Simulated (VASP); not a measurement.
# PbF2 (I4/mmm) in VASP: notebook

The runs below take PbF2 through single point, with PBE+D3(BJ).

All numbers are computed with VASP 6.6.1; they aren't measurements. Logs are shortened: lines on timing, memory, paths and dates and some standing lists are left out, and cuts for length are marked.

**1. The cell of the first run**

The structure is tetragonal, space group I4/mmm (No. 139). The conventional cell has a = 4.137 Å, b = 4.137 Å, c = 6.029 Å, α = 90.00°, β = 90.00°, γ = 90.00°. Pb (site symmetry 4/mmm) has 8 F at 2.56 Å within 3.4 Å. F (site symmetry -4m2) has 4 Pb at 2.56 Å and 6 F at 2.93 to 3.01 Å within 3.4 Å.

**2. Single point, PBE+D3(BJ) (strain -0.015 along x and y, +0.015 along z)**

Input file INCAR:

```
SYSTEM = PbF2
ALGO     = Normal         ! electronic algorithm
EDIFF    = 1E-6           ! SCF threshold, eV
ENCUT    = 520            ! plane-wave cutoff, eV
GGA      = PE             ! functional
ISIF     = 2              ! what is computed and relaxed
ISMEAR   = 0              ! smearing method
IVDW     = 12             ! dispersion correction
LASPH    = .True.         ! aspherical terms in the spheres
LCHARG   = .False.        ! write CHGCAR
LREAL    = .False.        ! projectors in reciprocal space
LWAVE    = .False.        ! write WAVECAR
NBANDS   = 21             ! bands
NELM     = 100            ! most SCF steps
PREC     = Accurate       ! precision mode
SIGMA    = 0.05           ! smearing width, eV
```

Input file KPOINTS:

```
k-points
0
Gamma
  8 8 8
  0 0 0
```

Input file POSCAR:

```
PbF2
1.0
    0.0000000000      2.9253022500      3.0143977500
    2.9253022500      0.0000000000      3.0143977500
    2.9253022500      2.9253022500      0.0000000000
Pb F
1 2
Direct
    0.0000000000      0.0000000000      0.0000000000
    0.2500000000      0.2500000000      0.2500000000
    0.7500000000      0.7500000000      0.7500000000
```

Potentials or basis: VASP PAW PBE potentials, release 64 (Pb_d, F).

Run with:

```
> cat potpaw_PBE.64/Pb_d/POTCAR potpaw_PBE.64/F/POTCAR > POTCAR
> mpirun -np 1 vasp_std > vasp.out
```

OUTCAR:

```text
SYSTEM = PbF2
   EDIFF = 1E-6
   ENCUT = 520
   GGA = PE
   ISIF = 2
   ISMEAR = 0
   IVDW = 12
   LASPH = .True.
   LREAL = .False.
   NELM = 100
   PREC = Accurate
 IVDW          = 12

 ion  position               nearest neighbor table
   1  0.000  0.000  0.000-   3 2.56   3 2.56   2 2.56   3 2.56   2 2.56   2 2.56   3 2.56   2 2.56

   2  0.250  0.250  0.250-   1 2.56   1 2.56   1 2.56   1 2.56
   3  0.750  0.750  0.750-   1 2.56   1 2.56   1 2.56   1 2.56

  LATTYP: Found a body centered tetragonal cell.
 ALAT       =     4.1370021160
 C/A-ratio  =     1.4572860567

  Lattice vectors:

 A1 = (  -2.9253022500,   0.0000000000,   3.0143977500)
 A2 = (   2.9253022500,   0.0000000000,   3.0143977500)
 A3 = (   0.0000000000,   2.9253022500,  -3.0143977500)

Analysis of symmetry for initial positions (statically):
=====================================================================
 Subroutine PRICEL returns:
 Original cell was already a primitive cell.

 Routine SETGRP: Setting up the symmetry group for a
 body centered tetragonal supercell.

 Subroutine GETGRP returns: Found 16 space group operations
 (whereof 16 operations were pure point group operations)
 out of a pool of 16 trial point group operations.

The static configuration has the point symmetry D_4h.

Analysis of symmetry for dynamics (positions and initial velocities):
=====================================================================
 Subroutine PRICEL returns:
 Original cell was already a primitive cell.

 Routine SETGRP: Setting up the symmetry group for a
 body centered tetragonal supercell.

 Subroutine GETGRP returns: Found 16 space group operations
 (whereof 16 operations were pure point group operations)
 out of a pool of 16 trial point group operations.

The dynamic configuration has the point symmetry D_4h.

 Subroutine INISYM returns: Found 16 space group operations
 (whereof 16 operations are pure point group operations),
 and found     1 'primitive' translations

----------------------------------------------------------------------------------------

                                     Primitive cell

  volume of cell :      51.5908

  direct lattice vectors                    reciprocal lattice vectors
     0.000000000  2.925302250  3.014397750    -0.170922509  0.170922509  0.165870612
     2.925302250  0.000000000  3.014397750     0.170922509 -0.170922509  0.165870612
     2.925302250  2.925302250  0.000000000     0.170922509  0.170922509 -0.165870612

  length of vectors
     4.200474622  4.200474622  4.137002116     0.293158776  0.293158776  0.293158776

  position of ions in fractional coordinates (direct lattice)
     0.000000000  0.000000000  0.000000000
     0.250000000  0.250000000  0.250000000
     0.750000000  0.750000000  0.750000000

  ion indices of the primitive-cell ions
   primitive index   ion index
                 1           1
                 2           2
                 3           3

----------------------------------------------------------------------------------------

 KPOINTS: k-points

Automatic generation of k-mesh.
 Grid dimensions read from file:
 generate k-points for:    8    8    8

 Generating k-lattice:

  Cartesian coordinates                     Fractional coordinates (reciprocal lattice)
    -0.021365314  0.021365314  0.020733827     0.125000000 -0.000000000  0.000000000
     0.021365314 -0.021365314  0.020733827    -0.000000000  0.125000000  0.000000000
     0.021365314  0.021365314 -0.020733827     0.000000000  0.000000000  0.125000000

  Length of vectors
     0.036644847  0.036644847  0.036644847

  Shift w.r.t. Gamma in fractional coordinates (k-lattice)
     0.000000000  0.000000000  0.000000000

 Subroutine IBZKPT returns following result:
 ===========================================

 Found     59 irreducible k-points:

 Following reciprocal coordinates:
            Coordinates               Weight
  0.000000  0.000000  0.000000      1.000000
  0.125000  0.000000  0.000000      8.000000
  0.250000  0.000000  0.000000      8.000000
  0.375000  0.000000  0.000000      8.000000
  0.500000  0.000000  0.000000      4.000000
  0.125000  0.125000  0.000000      2.000000
[... 16 lines left out ...]
  0.250000  0.000000  0.125000     16.000000
  0.375000  0.000000  0.125000     16.000000
 [... further k-points ...]
   k-points           NKPTS =     59   k-points in BZ     NKDIM =     59   number of bands    NBANDS=     21
   number of dos      NEDOS =    301   number of ions     NIONS =      3
   total plane-waves  NPLWV =  32768
   dimension x,y,z NGX =    32 NGY =   32 NGZ =   32
   dimension x,y,z NGXF=    64 NGYF=   64 NGZF=   64
   ions per type =               1   2
   NGX,Y,Z   is equivalent  to a cutoff of  12.66, 12.66, 12.86 a.u.
   NGXF,Y,Z  is equivalent  to a cutoff of  25.33, 25.33, 25.72 a.u.
 SYSTEM =  PbF2
   PREC   = accura    normal or accurate (medium, high low for compatibility)
[... 82 lines left out ...]
      6     -12.3939      2.00000
[... 13 lines left out ...]
     20      17.0055      0.00000
     21      18.9081      0.00000

 k-point     3 :       0.2500    0.0000    0.0000
  band No.  band energies     occupation
      1     -19.0548      2.00000
      2     -18.6294      2.00000
      3     -12.4392      2.00000
      4     -12.4273      2.00000
      5     -12.3877      2.00000
      6     -12.3778      2.00000
[... 13 lines left out ...]
     20      16.3742      0.00000
     21      17.7192      0.00000

 k-point     4 :       0.3750    0.0000    0.0000
  band No.  band energies     occupation
      1     -18.9502      2.00000
      2     -18.7229      2.00000
      3     -12.4352      2.00000
      4     -12.4282      2.00000
      5     -12.3720      2.00000
      6     -12.3637      2.00000
[... 13 lines left out ...]
     20      16.0022      0.00000
     21      16.6963      0.00000

 k-point     5 :       0.5000    0.0000    0.0000
  band No.  band energies     occupation
      1     -18.8715      2.00000
      2     -18.7965      2.00000
      3     -12.4353      2.00000
      4     -12.4300      2.00000
      5     -12.3641      2.00000
      6     -12.3562      2.00000
[... 13 lines left out ...]
     20      15.8904      0.00000
     21      16.3006      0.00000

 k-point     6 :       0.1250    0.1250    0.0000
  band No.  band energies     occupation
      1     -19.1299      2.00000
      2     -18.5610      2.00000
      3     -12.4293      2.00000
      4     -12.4293      2.00000
      5     -12.4276      2.00000
      6     -12.3904      2.00000
[... 13 lines left out ...]
     20      17.6059      0.00000
     21      18.6820      0.00000

 k-point     7 :       0.2500    0.1250    0.0000
  band No.  band energies     occupation
      1     -19.0702      2.00000
      2     -18.6132      2.00000
      3     -12.4242      2.00000
      4     -12.4181      2.00000
      5     -12.3897      2.00000
      6     -12.3843      2.00000
[... 13 lines left out ...]
     20      17.2592      0.00000
     21      18.3086      0.00000
[... 291 lines left out ...]
      1     -18.8672      2.00000
      2     -18.7833      2.00000
      3     -12.4071      2.00000
      4     -12.3834      2.00000
      5     -12.3650      2.00000
      6     -12.3107      2.00000
[... 13 lines left out ...]
     20      17.4256      0.00000
     21      18.7694      0.00000

 k-point    21 :       0.5000    0.5000    0.0000
  band No.  band energies     occupation
      1     -18.9062      2.00000
      2     -18.7426      2.00000
      3     -12.4179      2.00000
      4     -12.3717      2.00000
      5     -12.3536      2.00000
      6     -12.3536      2.00000
[... 13 lines left out ...]
     20      18.8607      0.00000
     21      19.4552      0.00000

 k-point    22 :       0.1250    0.0000    0.1250
  band No.  band energies     occupation
      1     -19.1248      2.00000
      2     -18.5674      2.00000
      3     -12.4494      2.00000
      4     -12.4301      2.00000
      5     -12.4043      2.00000
      6     -12.3978      2.00000
[... 13 lines left out ...]
     20      17.2023      0.00000
     21      19.1331      0.00000

 k-point    23 :       0.2500    0.0000    0.1250
  band No.  band energies     occupation
      1     -19.0602      2.00000
      2     -18.6242      2.00000
      3     -12.4327      2.00000
      4     -12.4191      2.00000
      5     -12.3983      2.00000
      6     -12.3754      2.00000
[... 13 lines left out ...]
     20      16.9146      0.00000
     21      18.5738      0.00000

 k-point    24 :       0.3750    0.0000    0.1250
  band No.  band energies     occupation
      1     -18.9659      2.00000
      2     -18.7071      2.00000
      3     -12.4244      2.00000
      4     -12.4195      2.00000
      5     -12.3790      2.00000
      6     -12.3633      2.00000
[... 13 lines left out ...]
     20      16.9439      0.00000
     21      17.7198      0.00000

 [... further k-points ...]

------------------------ aborting loop because EDIFF is reached ----------------------------------------

 Edisp (eV)   -0.46457

 E8    (eV) :    -0.2000

  FORCE on cell =-STRESS in cart. coord.  units (eV):
  Direction    XX          YY          ZZ          XY          YZ          ZX
  --------------------------------------------------------------------------------------
  -------------------------------------------------------------------------------------
  Total       0.73688     0.73688     0.23563     0.00000     0.00000     0.00000
  in kB      22.88412    22.88412     7.31761     0.00000     0.00000     0.00000
  external pressure =       17.70 kB  Pullay stress =        0.00 kB

 VOLUME and BASIS-vectors are now :
 -----------------------------------------------------------------------------
  energy-cutoff  :      520.00
  volume of cell :       51.59
      direct lattice vectors                 reciprocal lattice vectors
     0.000000000  2.925302250  3.014397750    -0.170922509  0.170922509  0.165870612
     2.925302250  0.000000000  3.014397750     0.170922509 -0.170922509  0.165870612
     2.925302250  2.925302250  0.000000000     0.170922509  0.170922509 -0.165870612

 POSITION                                       TOTAL-FORCE (eV/Angst)
 -----------------------------------------------------------------------------------
      0.00000      0.00000      0.00000         0.000000     -0.000000      0.000000
      1.46265      1.46265      1.50720        -0.000000     -0.000000      0.000000
      4.38795      4.38795      4.52160         0.000000      0.000000      0.000000
 -----------------------------------------------------------------------------------
    total drift:                                0.000000     -0.000000      0.000000

  FREE ENERGIE OF THE ION-ELECTRON SYSTEM (eV)
  ---------------------------------------------------
  free  energy   TOTEN  =       -14.7843087283 eV

  energy  without entropy=      -14.7843087283  energy(sigma->0) =      -14.78430873
```

It took 19 s on 1 thread of Intel Xeon 6975P-C (Granite Rapids), shared host; peak memory 0.21 GiB.

Results:

```yaml
Free_energy: -14.7843 eV
Pressure: 1.8 GPa
Band_gap_on_the_k_mesh: 4.35 eV (least direct gap 4.52 eV)
Dispersion_energy_per_atom: -0.155 eV
```

Stress tensor (GPa, compression positive):
```
2.29 0.00 0.00
0.00 2.29 0.00
0.00 0.00 0.73
```

Caveat: the cell differs from its parent crystal (strain -0.015 along x and y, +0.015 along z); spin-orbit coupling is left out, which moves the levels of the heavy elements.

**3. Single point, PBE+D3(BJ) (strain -0.015 along x and y, +0.030 along z)**

INCAR, as its differences from that of step 2:

```diff
@@ -8,6 +8,6 @@
 IVDW     = 12             ! dispersion correction
-LASPH    = .True.         ! aspherical terms in the spheres
-LCHARG   = .False.        ! write CHGCAR
-LREAL    = .False.        ! projectors in reciprocal space
-LWAVE    = .False.        ! write WAVECAR
+LASPH    = .TRUE.         ! aspherical terms in the spheres
+LCHARG   = .FALSE.        ! write CHGCAR
+LREAL    = .FALSE.        ! projectors in reciprocal space
+LWAVE    = .FALSE.        ! write WAVECAR
 NBANDS   = 21             ! bands
```

Input file KPOINTS:

```
k-points
0
G
  8 8 8
  0 0 0
```

Input file POSCAR:

```
PbF2
1.0
    0.0000000000      2.9253022500      3.0589455000
    2.9253022500      0.0000000000      3.0589455000
    2.9253022500      2.9253022500      0.0000000000
Pb F
1 2
Direct
    0.0000000000      0.0000000000      0.0000000000
    0.2500000000      0.2500000000      0.2500000000
    0.7500000000      0.7500000000      0.7500000000
```

Potentials or basis: VASP PAW PBE potentials, release 64 (Pb_d, F).

Run with:

```
> cat potpaw_PBE.64/Pb_d/POTCAR potpaw_PBE.64/F/POTCAR > POTCAR
> mpirun -np 1 vasp_std > vasp.out
```

It took 20 s on 1 thread of Intel Xeon 6975P-C (Granite Rapids), shared host; peak memory 0.22 GiB.

It converged, with:

| Item | Value |
| --- | --- |
| Free energy | -14.7852 eV |
| Pressure | 0.6 GPa |
| Band gap on the k mesh | 4.30 eV (least direct gap 4.51 eV) |
| Dispersion energy per atom | -0.153 eV |

Stress tensor (GPa, compression positive):
```
 1.40  0.00  0.00
 0.00  1.40  0.00
 0.00  0.00 -0.97
```

Levels at points of the mesh, in eV from the valence-band top:
```
           k point  band 11  band 12  band 13  band 14  band 15  band 16  band 17  band 18
(0.00, 0.00, 0.00)    -2.43    -2.19    -1.89    -1.89     6.65     6.65     6.86    10.57
(0.50, 0.00, 0.00)    -2.63    -2.19    -2.13    -0.09     4.94     7.56     7.63    13.16
(0.50, 0.50, 0.00)    -1.69    -1.52    -1.52    -0.05     4.45     7.85     7.85     8.91
(0.50, 0.00, 0.50)    -1.70    -1.50    -1.49    -0.29     4.30     7.62     7.96     8.92
```

Caveat: the cell differs from its parent crystal (strain -0.015 along x and y, +0.030 along z); spin-orbit coupling is left out, which moves the levels of the heavy elements.

**4. Single point, PBE+D3(BJ) (strain +0.000 along x and y, +0.015 along z)**

Input file INCAR:

```
ALGO = Normal
EDIFF = 1E-6
ENCUT = 520
GGA = PE
ISIF = 2
ISMEAR = 0
IVDW = 12
LASPH = T
LCHARG = F
LREAL = F
LWAVE = F
NBANDS = 21
NELM = 100
PREC = Accurate
SIGMA = 0.05
```

Input file KPOINTS:

```
k-points
0
Gamma
  8 8 8
```

Input file POSCAR:

```
PbF2
1.0
    0.0000000000      2.9698500000      3.0143977500
    2.9698500000      0.0000000000      3.0143977500
    2.9698500000      2.9698500000      0.0000000000
Pb F
1 2
Direct
    0.0000000000      0.0000000000      0.0000000000
    0.2500000000      0.2500000000      0.2500000000
    0.7500000000      0.7500000000      0.7500000000
```

Run with:

```
> cat potpaw_PBE.64/Pb_d/POTCAR potpaw_PBE.64/F/POTCAR > POTCAR
> mpirun -np 1 vasp_std > vasp.out
```

Wall time 20 s (1 thread of Intel Xeon 6975P-C (Granite Rapids), shared host); peak memory 0.21 GiB.

It converged, with:

```yaml
Free_energy: -14.7974 eV
Pressure: -0.4 GPa
Band_gap_on_the_k_mesh: 4.39 eV (least direct gap 4.54 eV)
Dispersion_energy_per_atom: -0.150 eV
```

Stress tensor (GPa, compression positive):
```
-0.18  0.00  0.00
 0.00 -0.18  0.00
 0.00  0.00 -0.97
```

Levels at points of the mesh, in eV from the valence-band top:
```
           k point  band 10  band 11  band 12  band 13  band 14  band 15  band 16  band 17  band 18  band 19
(0.00, 0.00, 0.00)    -2.36    -2.33    -1.93    -1.83    -1.83     6.72     6.72     6.78    10.57    14.95
(0.50, 0.00, 0.00)    -2.56    -2.52    -2.04    -2.02    -0.03     5.01     7.58     7.60    13.17    13.63
(0.50, 0.50, 0.00)    -3.37    -1.49    -1.44    -1.44    -0.11     4.43     7.82     7.82     8.99    14.01
(0.50, 0.00, 0.50)    -3.39    -1.50    -1.43    -1.43    -0.18     4.39     7.75     7.86     8.99    14.14
```

Caveat: the cell differs from its parent crystal (strain +0.000 along x and y, +0.015 along z); spin-orbit coupling is left out, which moves the levels of the heavy elements. A k mesh can miss the band edges.

**5. Single point, PBE+D3(BJ) (strain +0.000 along x and y, +0.030 along z)**

Input file INCAR:

```
SYSTEM = PbF2
ALGO = Normal
EDIFF = 1E-6
ENCUT = 520
GGA = PE
ISIF = 2
ISMEAR = 0
IVDW = 12
LASPH = .TRUE.
LCHARG = .FALSE.
LREAL = .FALSE.
LWAVE = .FALSE.
NBANDS = 21
NELM = 80
PREC = Accurate
SIGMA = 0.05
```

Input file KPOINTS:

```
k-points
0
G
  8 8 8
  0 0 0
```

Input file POSCAR:

```
PbF2
1.0
    0.0000000000      2.9698500000      3.0589455000
    2.9698500000      0.0000000000      3.0589455000
    2.9698500000      2.9698500000      0.0000000000
Pb F
1 2
Direct
    0.0000000000      0.0000000000      0.0000000000
    0.2500000000      0.2500000000      0.2500000000
    0.7500000000      0.7500000000      0.7500000000
```

Run with:

```
> cat potpaw_PBE.64/Pb_d/POTCAR potpaw_PBE.64/F/POTCAR > POTCAR
> mpirun -np 1 vasp_std > vasp.out
```

Wall time 21 s (1 thread of Intel Xeon 6975P-C (Granite Rapids), shared host); peak memory 0.22 GiB.

It converged, with:

| Item | Value |
| --- | --- |
| Free energy | -14.7903 eV |
| Pressure | -1.4 GPa |
| Band gap on the k mesh | 4.35 eV (least direct gap 4.52 eV) |
| Dispersion energy per atom | -0.148 eV |

Stress tensor (GPa, compression positive):
```
-0.91  0.00  0.00
 0.00 -0.91  0.00
 0.00  0.00 -2.50
```

Levels at points of the mesh, in eV from the valence-band top:
| k point | band 11 | band 12 | band 13 | band 14 | band 15 | band 16 | band 17 | band 18 |
| --- | --- | --- | --- | --- | --- | --- | --- | --- |
| (0.00, 0.00, 0.00) | -2.24 | -1.91 | -1.72 | -1.72 | 6.66 | 6.66 | 6.80 | 10.52 |
| (0.50, 0.00, 0.00) | -2.41 | -1.97 | -1.93 | -0.04 | 4.99 | 7.51 | 7.55 | 13.14 |
| (0.50, 0.50, 0.00) | -1.46 | -1.35 | -1.35 | -0.07 | 4.45 | 7.76 | 7.76 | 9.00 |
| (0.50, 0.00, 0.50) | -1.47 | -1.34 | -1.33 | -0.22 | 4.35 | 7.62 | 7.83 | 9.01 |

Caveat: the cell differs from its parent crystal (strain +0.000 along x and y, +0.030 along z); spin-orbit coupling is left out, which moves the levels of the heavy elements. A k mesh can miss the band edges.

**6. Overview**

```csv
cell,gap on the mesh (eV),pressure (GPa)
"a = 4.200, b = 4.200, c = 4.137 Å, angles 60.5, 60.5, 59.0°, 3 atoms",4.35,1.8
"a = 4.233, b = 4.233, c = 4.137 Å, angles 60.7, 60.7, 58.5°, 3 atoms",4.30,0.6
"a = 4.232, b = 4.232, c = 4.200 Å, angles 60.2, 60.2, 59.5°, 3 atoms",4.39,-0.4
"a = 4.263, b = 4.263, c = 4.200 Å, angles 60.5, 60.5, 59.0°, 3 atoms",4.35,-1.4
```

Alike in all rows: task single point; level PBE+D3(BJ); potentials or basis VASP PAW PBE potentials, release 64 (Pb_d, F); no spin polarisation; k mesh 8 × 8 × 8; cutoff (eV) 520; smearing gaussian 0.05 eV.

Caveats: spin-orbit coupling is left out, which moves the levels of the heavy elements.

Total energies depend on the potentials used, so only differences within one code and one set of settings carry meaning.
